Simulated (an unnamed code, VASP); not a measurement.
# CdInS2 in VASP and in the unnamed code

Contents of INCAR:

```
ALGO = Normal
EDIFF = 1E-6
ENCUT = 520
GGA = PE
ISIF = 2
ISMEAR = 0
LASPH = T
LCHARG = F
LREAL = F
LWAVE = F
NBANDS = 26
NELM = 100
PREC = Accurate
SIGMA = 0.15
```

File KPOINTS:

```
k-points
0
Gamma
  12 12 6
```

Contents of POSCAR:

```
CdInS2
1.0
    3.8084606644      0.0000000000      0.0000000000
   -1.9042303322      3.2982236847      0.0000000000
    0.0000000000      0.0000000000      7.0361310776
Cd In S
1 1 2
Direct
    0.0000000000      0.0000000000      0.0000000000
    0.0000000000      0.0000000000      0.5000000000
    0.6666666667      0.3333333333      0.7211797945
    0.3333333333      0.6666666667      0.2788202055
```

Input for the unnamed code:

```yaml
crystal:
  lattice:
    - [3.8084606644, 0.0, 0.0]
    - [-1.9042303322, 3.2982236847, 0.0]
    - [0.0, 0.0, 7.0361310776]
  atoms:
    - { symbol: Cd, position: [0.0, 0.0, 0.0] }
    - { symbol: In, position: [0.0, 0.0, 0.5] }
    - { symbol: S, position: [0.6666666667, 0.3333333333, 0.7211797945] }
    - { symbol: S, position: [0.3333333333, 0.6666666667, 0.2788202055] }
basis:
  ecutwfc: 420
kpoints:
  mp_grid: { grid: [12, 12, 6] }
hamiltonian:
  xc: pbe
scf:
  occupations: { method: gaussian, width: 0.15 }
output:
  forces: true
  stress: true
  eigenvalues: true
  write_density: true
  write_potential: true
  elf: true
  volumetric_format: npy
```

Alike in both runs: task single point; functional PBE; k mesh 12 × 12 × 6; occupations gaussian, width 0.15 eV; no spin polarisation.

|  | VASP | unnamed code |
| --- | --- | --- |
| version | VASP 6.6.1 | unnamed code |
| potentials or method | VASP PAW PBE potentials, release 64 (Cd, In_d, S) | scalar-relativistic, plane waves, PAW |
| plane-wave cutoff (eV) | 520 | 420 |
| valence electrons in the cell | 37 | 45 |

|  | VASP | unnamed code | unnamed code less VASP |
| --- | --- | --- | --- |
| gap on the k mesh at the Fermi level (eV) | none | none | - |
| pressure (GPa) | 0.8 | 0.7 | -0.07 |
| traceless stress, the component that is largest in VASP (GPa) | -1.23 | -1.28 | -0.048 |
| rms of the force components (eV/Å) | 0.255 | 0.263 | +0.0077 |

Atom by atom the forces differ by 0.008 eV/Å (rms over components). A gap of «none» marks a metal or a gap that the smearing closes. VASP's potentials hold 37 valence electrons a cell and the unnamed code's 45, so a difference there can come from the potentials and not from the codes.

Run times:

|  | VASP | unnamed code |
| --- | --- | --- |
| wall time | not given | 12 s |
| run on | 1 core | 2 threads |
| processor | Intel Xeon 8259CL | Intel Xeon at 2.7 GHz |
| launch command | `mpirun -np 1 vasp_std > vasp.out` | `dft run input.yaml --threads 2 --pin off --max-ram 4096MiB --backend cpu --events-out ev --progress --plain --runs-dir out` |

Each run was timed once on a host shared with other jobs, which can slow it. A run may also have computed things that aren't shown. The unnamed code was a development build. These times show the scale of the cost.
